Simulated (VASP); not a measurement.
# TiN (Fm-3m) in VASP: single point with PBE

Aim: the single point of TiN with PBE.

Program: VASP 6.6.1. These are calculated values, not measurements. Logs are shortened: lines on timing, memory, paths and dates and some standing lists are left out, and cuts for length are marked.

## (1) The cell of the first run

The structure is cubic, space group Fm-3m (No. 225). The conventional cell has a = 4.247 Å, b = 4.247 Å, c = 4.247 Å, α = 90.00°, β = 90.00°, γ = 90.00°. Ti (site symmetry m-3m) has 6 N at 2.12 Å within 2.8 Å. N (site symmetry m-3m) has 6 Ti at 2.12 Å within 2.8 Å.

## (2) Single point, PBE

File INCAR:

```
PREC = Accurate ; ENCUT = 600
EDIFF = 1E-6 ; ISMEAR = 0
SIGMA = 0.1 ; LREAL = False
LASPH = True ; NELM = 120
ALGO = Normal ; ISIF = 2
LWAVE = False ; LCHARG = True
GGA = PE ; LELF = True
LVHAR = True ; NBANDS = 16
GGA_COMPAT = False
```

File KPOINTS:

```
regular mesh
0
Gamma
  18 18 18
```

File POSCAR:

```
TiN
1.0
    0.0000000000      2.1233522654      2.1233522654
    2.1233522654      0.0000000000      2.1233522654
    2.1233522654      2.1233522654      0.0000000000
Ti N
1 1
Direct
    0.0000000000      0.0000000000      0.0000000000
    0.5000000000      0.5000000000      0.5000000000
```

Potentials or basis: VASP PAW PBE potentials, release 64 (Ti_sv, N).

Started as:

```sh
$ cat potpaw_PBE.64/Ti_sv/POTCAR potpaw_PBE.64/N/POTCAR > POTCAR
$ mpirun -np 1 vasp_std > vasp.out
```

OUTCAR:

```text
PREC = Accurate
   ENCUT = 600
   EDIFF = 1E-6
   ISMEAR = 0
   LREAL = False
   LASPH = True
   NELM = 120
   ISIF = 2
   GGA = PE

 ion  position               nearest neighbor table
   1  0.000  0.000  0.000-   2 2.12   2 2.12   2 2.12   2 2.12   2 2.12   2 2.12
   2  0.500  0.500  0.500-   1 2.12   1 2.12   1 2.12   1 2.12   1 2.12   1 2.12

  LATTYP: Found a face centered cubic cell.
 ALAT       =     4.2467045308

  Lattice vectors:

 A1 = (   0.0000000000,   2.1233522654,   2.1233522654)
 A2 = (   2.1233522654,   0.0000000000,   2.1233522654)
 A3 = (   2.1233522654,   2.1233522654,   0.0000000000)

Analysis of symmetry for initial positions (statically):
=====================================================================
 Subroutine PRICEL returns:
 Original cell was already a primitive cell.

 Routine SETGRP: Setting up the symmetry group for a
 face centered cubic supercell.

 Subroutine GETGRP returns: Found 48 space group operations
 (whereof 48 operations were pure point group operations)
 out of a pool of 48 trial point group operations.

The static configuration has the point symmetry O_h .

Analysis of symmetry for dynamics (positions and initial velocities):
=====================================================================
 Subroutine PRICEL returns:
 Original cell was already a primitive cell.

 Routine SETGRP: Setting up the symmetry group for a
 face centered cubic supercell.

 Subroutine GETGRP returns: Found 48 space group operations
 (whereof 48 operations were pure point group operations)
 out of a pool of 48 trial point group operations.

The dynamic configuration has the point symmetry O_h .

 Subroutine INISYM returns: Found 48 space group operations
 (whereof 48 operations are pure point group operations),
 and found     1 'primitive' translations

----------------------------------------------------------------------------------------

                                     Primitive cell

  volume of cell :      19.1468

  direct lattice vectors                    reciprocal lattice vectors
     0.000000000  2.123352265  2.123352265    -0.235476707  0.235476707  0.235476707
     2.123352265  0.000000000  2.123352265     0.235476707 -0.235476707  0.235476707
     2.123352265  2.123352265  0.000000000     0.235476707  0.235476707 -0.235476707

  length of vectors
     3.002873571  3.002873571  3.002873571     0.407857621  0.407857621  0.407857621

  position of ions in fractional coordinates (direct lattice)
     0.000000000  0.000000000  0.000000000
     0.500000000  0.500000000  0.500000000

  ion indices of the primitive-cell ions
   primitive index   ion index
                 1           1
                 2           2

----------------------------------------------------------------------------------------

 KPOINTS: regular mesh

Automatic generation of k-mesh.
 Grid dimensions read from file:
 generate k-points for:   18   18   18

 Generating k-lattice:

  Cartesian coordinates                     Fractional coordinates (reciprocal lattice)
    -0.013082039  0.013082039  0.013082039     0.055555556  0.000000000  0.000000000
     0.013082039 -0.013082039  0.013082039     0.000000000  0.055555556  0.000000000
     0.013082039  0.013082039 -0.013082039     0.000000000  0.000000000  0.055555556

  Length of vectors
     0.022658757  0.022658757  0.022658757

  Shift w.r.t. Gamma in fractional coordinates (k-lattice)
     0.000000000  0.000000000  0.000000000

 Subroutine IBZKPT returns following result:
 ===========================================

 Found    195 irreducible k-points:

 Following reciprocal coordinates:
            Coordinates               Weight
  0.000000  0.000000  0.000000      1.000000
  0.055556  0.000000  0.000000      8.000000
  0.111111  0.000000  0.000000      8.000000
  0.166667  0.000000  0.000000      8.000000
  0.222222  0.000000  0.000000      8.000000
  0.277778  0.000000  0.000000      8.000000
[... 16 lines left out ...]
 -0.277778  0.055556  0.000000     24.000000
 -0.222222  0.055556  0.000000     24.000000
 [... further k-points ...]
   k-points           NKPTS =    195   k-points in BZ     NKDIM =    195   number of bands    NBANDS=     16
   number of dos      NEDOS =    301   number of ions     NIONS =      2
   total plane-waves  NPLWV =  13824
   dimension x,y,z NGX =    24 NGY =   24 NGZ =   24
   dimension x,y,z NGXF=    48 NGYF=   48 NGZF=   48
   ions per type =               1   1
   NGX,Y,Z   is equivalent  to a cutoff of  13.29, 13.29, 13.29 a.u.
   NGXF,Y,Z  is equivalent  to a cutoff of  26.57, 26.57, 26.57 a.u.
 SYSTEM =  unknown system
   PREC   = accura    normal or accurate (medium, high low for compatibility)
   ISTART =      0    job   : 0-new  1-cont  2-samecut
   ICHARG =      2    charge: 1-file 2-atom 10-const
   ISPIN  =      1    spin polarized calculation?
   LNONCOLLINEAR =      F non collinear calculations
   LSORBIT =      F    spin-orbit coupling
   LASPH  =      T    aspherical Exc in radial PAW
   ENCUT  =  600.0 eV  44.10 Ry    6.64 a.u.   6.00  6.00  6.00*2*pi/ulx,y,z
   NELM   =    120;   NELMIN=  2; NELMDL= -5     # of ELM steps
   EDIFF  = 0.1E-05   stopping-criterion for ELM
   LREAL  =      F    real-space projection
   EDIFFG = 0.1E-04   stopping-criterion for IOM
   NSW    =      0    number of steps for IOM
   IBRION =     -1    ionic relax: 0-MD 1-quasi-New 2-CG
   NFREE  =      0    steps in history (QN), initial steepest desc. (CG)
   ISIF   =      2    stress and relaxation
   ISYM   =      2    0-nonsym 1-usesym 2-fastsym
   POTIM  = 0.5000    time-step for ionic-motion
   TEBEG  =    0.0;   TEEND  =   0.0 temperature during run
   PSTRESS=    0.0 pullay stress
   NELECT =      17.0000    total number of electrons
   NUPDOWN=      -1.0000    fix difference up-down
   EMIN   =  10.00;   EMAX   =-10.00  energy-range for DOS
   EFERMI =   0.00;   METHOD = LEGACY
   ISMEAR =     0;   SIGMA  =   0.10  broadening in eV -4-tet -1-fermi 0-gaus
   EFERMI_NEDOS =   21; number of points for ismear=-14 and -15
   IALGO  =     38    algorithm
   IMIX   =      4    mixing-type and parameters
     AMIX     =   0.40;   BMIX     =  1.00
     AMIX_MAG =   1.60;   BMIX_MAG =  1.00
  volume/ion in A,a.u.               =       9.57        64.60
  Fermi-wavevector in a.u.,A,eV,Ry     =   1.573472  2.973431 33.685507  2.475815
  Thomas-Fermi vector in A             =   2.674752
   LORBIT       =      0    0 simple, 1 ext, 2 COOP (PROOUT), +10 PAW based schemes
   GGA     = PE    functional components
   LHFCALC =     F    Hartree Fock is set to
   AEXX    =    0.0000 exact exchange contribution
   IVDW    =     0    specifies the selected vdW correction
   LEPSILON=     F    determine dielectric tensor
   LRPA    =     F    only Hartree local field effects (RPA)
 non-spin polarized calculation
 Gauss-broadening in eV      SIGMA  =   0.10
  energy-cutoff  :      600.00
  volume of cell :       19.15
 maximum number of plane-waves:       650
   NGX = 11   NGY = 11   NGZ = 11

 number of electron      17.0000002 magnetization

 Free energy of the ion-electron system (eV)
  ---------------------------------------------------
  ext. energy  EPLUGINS =         0.00000000
  ---------------------------------------------------
  free energy    TOTEN  =       -19.63989884 eV

  energy without entropy =      -19.63562235  energy(sigma->0) =      -19.63776060

 E-fermi :  11.4023     XC(G=0): -13.0005

 val. band max:       11.3716081309   @ k =  -0.1667   0.1111   0.0000
 cond. band min:      11.4069219372   @ k =   0.1111   0.0556   0.0000
 fundamental gap:      0.0353138064
 Fermi energy:        11.4023448338

 k-point     1 :       0.0000    0.0000    0.0000
  band No.  band energies     occupation
      1     -46.4746      2.00000
      2     -22.4572      2.00000
      3     -22.4572      2.00000
      4     -22.4572      2.00000
      5      -5.6798      2.00000
      6       9.3613      2.00000
[... 8 lines left out ...]
     15      24.5642      0.00000
     16      31.0957      0.00000

 k-point     2 :       0.0556    0.0000    0.0000
  band No.  band energies     occupation
      1     -46.4718      2.00000
      2     -22.4774      2.00000
      3     -22.4589      2.00000
      4     -22.4589      2.00000
      5      -5.6198      2.00000
      6       8.9982      2.00000
[... 8 lines left out ...]
     15      24.6109      0.00000
     16      31.0119      0.00000

 k-point     3 :       0.1111    0.0000    0.0000
  band No.  band energies     occupation
      1     -46.4636      2.00000
      2     -22.5349      2.00000
      3     -22.4638      2.00000
      4     -22.4638      2.00000
      5      -5.4446      2.00000
      6       8.2177      2.00000
[... 8 lines left out ...]
     15      24.6791      0.00000
     16      30.7388      0.00000

 k-point     4 :       0.1667    0.0000    0.0000
  band No.  band energies     occupation
      1     -46.4510      2.00000
      2     -22.6220      2.00000
      3     -22.4711      2.00000
      4     -22.4711      2.00000
      5      -5.1676      2.00000
      6       7.2921      2.00000
[... 8 lines left out ...]
     15      24.6160      0.00000
     16      30.1911      0.00000

 k-point     5 :       0.2222    0.0000    0.0000
  band No.  band energies     occupation
      1     -46.4355      2.00000
      2     -22.7271      2.00000
      3     -22.4802      2.00000
      4     -22.4802      2.00000
      5      -4.8103      2.00000
      6       6.3366      2.00000
[... 8 lines left out ...]
     15      24.3884      0.00000
     16      29.3720      0.00000

 k-point     6 :       0.2778    0.0000    0.0000
  band No.  band energies     occupation
      1     -46.4190      2.00000
      2     -22.8371      2.00000
      3     -22.4898      2.00000
      4     -22.4898      2.00000
      5      -4.4028      2.00000
      6       5.4212      2.00000
[... 8 lines left out ...]
     15      24.2047      0.00000
     16      28.4058      0.00000

 k-point     7 :       0.3333    0.0000    0.0000
  band No.  band energies     occupation
      1     -46.4034      2.00000
      2     -22.9388      2.00000
      3     -22.4987      2.00000
      4     -22.4987      2.00000
      5      -3.9848      2.00000
      6       4.6036      2.00000
[... 8 lines left out ...]
     15      24.2948      0.00000
     16      27.4524      0.00000

 k-point     8 :       0.3889    0.0000    0.0000
  band No.  band energies     occupation
      1     -46.3907      2.00000
      2     -23.0204      2.00000
      3     -22.5060      2.00000
      4     -22.5060      2.00000
      5      -3.6087      2.00000
      6       3.9414      2.00000
[... 8 lines left out ...]
     15      24.6228      0.00000
     16      26.6481      0.00000

 k-point     9 :       0.4444    0.0000    0.0000
  band No.  band energies     occupation
      1     -46.3823      2.00000
      2     -23.0732      2.00000
      3     -22.5108      2.00000
      4     -22.5108      2.00000
      5      -3.3391      2.00000
      6       3.5009      2.00000
[... 8 lines left out ...]
     15      24.9594      0.00000
     16      26.1066      0.00000
[... 172 lines left out ...]
 k-point    19 :       0.5000    0.0556    0.0000
  band No.  band energies     occupation
      1     -46.3785      2.00000
      2     -23.0820      2.00000
      3     -22.5236      2.00000
      4     -22.5169      2.00000
      5      -3.2750      2.00000
      6       3.4314      2.00000
[... 8 lines left out ...]
     15      25.0003      0.00000
     16      25.8649      0.00000

 k-point    20 :      -0.4444    0.0556    0.0000
  band No.  band energies     occupation
      1     -46.3795      2.00000
      2     -23.0760      2.00000
      3     -22.5269      2.00000
      4     -22.5125      2.00000
      5      -3.3057      2.00000
      6       3.4793      2.00000
[... 8 lines left out ...]
     15      24.9467      0.00000
     16      25.8845      0.00000

 k-point    21 :      -0.3889    0.0556    0.0000
  band No.  band energies     occupation
      1     -46.3860      2.00000
      2     -23.0353      2.00000
      3     -22.5264      2.00000
      4     -22.5052      2.00000
      5      -3.5138      2.00000
      6       3.8112      2.00000
[... 8 lines left out ...]
     15      24.6749      0.00000
     16      26.2286      0.00000

 k-point    22 :      -0.3333    0.0556    0.0000
  band No.  band energies     occupation
      1     -46.3973      2.00000
      2     -22.9643      2.00000
      3     -22.5222      2.00000
      4     -22.4958      2.00000
      5      -3.8478      2.00000
      6       4.3761      2.00000
[... 8 lines left out ...]
     15      24.3433      0.00000
     16      26.8314      0.00000

 k-point    23 :      -0.2778    0.0556    0.0000
  band No.  band energies     occupation
      1     -46.4119      2.00000
      2     -22.8707      2.00000
      3     -22.5147      2.00000
      4     -22.4854      2.00000
      5      -4.2443      2.00000
      6       5.1083      2.00000
[... 8 lines left out ...]
     15      24.1835      0.00000
     16      27.5969      0.00000

 k-point    24 :      -0.2222    0.0556    0.0000
  band No.  band energies     occupation
      1     -46.4281      2.00000
      2     -22.7652      2.00000
      3     -22.5047      2.00000
      4     -22.4754      2.00000
      5      -4.6481      2.00000
      6       5.9460      2.00000
[... 8 lines left out ...]
     15      24.3129      0.00000
     16      28.4201      0.00000

 [... further k-points ...]

------------------------ aborting loop because EDIFF is reached ----------------------------------------

  FORCE on cell =-STRESS in cart. coord.  units (eV):
  Direction    XX          YY          ZZ          XY          YZ          ZX
  --------------------------------------------------------------------------------------
  -------------------------------------------------------------------------------------
  Total        0.0433816      0.0433816      0.0433816      0.0000000      0.0000000      0.0000000
  in kB        3.6301119      3.6301119      3.6301119      0.0000000      0.0000000      0.0000000
  external PRESSURE =       3.6301119 kB  Pullay stress =       0.0000000 kB

 VOLUME and BASIS-vectors are now :
 -----------------------------------------------------------------------------
  energy-cutoff  :      600.00
  volume of cell :       19.15
      direct lattice vectors                 reciprocal lattice vectors
     0.000000000  2.123352265  2.123352265    -0.235476707  0.235476707  0.235476707
     2.123352265  0.000000000  2.123352265     0.235476707 -0.235476707  0.235476707
     2.123352265  2.123352265  0.000000000     0.235476707  0.235476707 -0.235476707

 POSITION                                       TOTAL-FORCE (eV/Angst)
 -----------------------------------------------------------------------------------
      0.00000      0.00000      0.00000         0.000000      0.000000      0.000000
      2.12335      2.12335      2.12335         0.000000      0.000000      0.000000
 -----------------------------------------------------------------------------------
    total drift:                                0.000000     -0.000000     -0.000000

  FREE ENERGIE OF THE ION-ELECTRON SYSTEM (eV)
  ---------------------------------------------------
  free  energy   TOTEN  =       -19.6398988419 eV

  energy  without entropy=      -19.6356223493  energy(sigma->0) =      -19.63776060
```

Run time: 56 s. Hardware: 1 thread of Intel Xeon (Emerald Rapids), shared host; peak memory 0.19 GiB.

Results:

```
Free energy            : -19.6399 eV
Pressure               : 0.4 GPa
Band gap on the k mesh : zero (an odd number of electrons rules out a gap without spin polarisation)
```

Caveat: an odd number of electrons without spin polarisation forces a metal; a magnetic or distorted state may lie lower.

The gap in the log of VASP goes by the Fermi energy; the results here count the filled bands.